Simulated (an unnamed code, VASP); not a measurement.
## Nb16O in VASP and in the unnamed code

```
Nb O
1.0
     6.61715    0.00000    0.00000
     0.00000    6.61715    0.00000
     0.00000    0.00000    6.61715
Nb O
16 1
Direct
  0.00509 0.99227 0.99945
  0.25022 0.25051 0.25042
  0.00635 0.99486 0.49951
  0.25025 0.25067 0.74966
  0.99993 0.49979 0.00023
  0.25048 0.75818 0.24519
  0.02252 0.51135 0.49975
  0.25053 0.75809 0.75481
  0.49543 0.99222 0.99942
  0.75038 0.23894 0.22766
  0.49456 0.99474 0.49951
  0.75029 0.23889 0.77196
  0.50070 0.49966 0.00021
  0.75047 0.75555 0.24356
  0.47833 0.51129 0.49984
  0.75049 0.75561 0.75541
  0.75046 0.37508 0.49989
```

Alike in both runs: task single point; functional r2SCAN; k mesh 3 × 3 × 3; occupations methfessel-paxton of order 1, width 0.1 eV; no spin polarisation.

|  | VASP | unnamed code |
| --- | --- | --- |
| version | VASP 6.6.1 | unnamed code |
| potentials or method | VASP PAW PBE potentials, release 64 (Nb_sv, O) | plane-wave PAW DFT |
| plane-wave cutoff (eV) | 520 | 500 |
| valence electrons in the cell | 214 | 214 |

|  | VASP | unnamed code | unnamed code less VASP |
| --- | --- | --- | --- |
| rms of the force components (eV/Å) | 0.026 | 0.026 | 0.0000 |

VASP's potentials were made for PBE, not for r2SCAN. Atom by atom the forces differ by 0.003 eV/Å (rms over components).

Cost of the runs:

|  | VASP | unnamed code |
| --- | --- | --- |
| wall time | not given | 21 s |
| run on | 1 core | 2 threads |
| processor | virtual AMD Turin | AMD EPYC 7R13 (Zen 3) |
| GPUs | none | 1 NVIDIA H100 GPU |
| launch command | `mpirun -np 1 vasp_std > vasp.out` | not recorded |

Each time is that of a single run on a shared host, so it is rough. A run may also have computed things that aren't shown. The unnamed code was a development build.
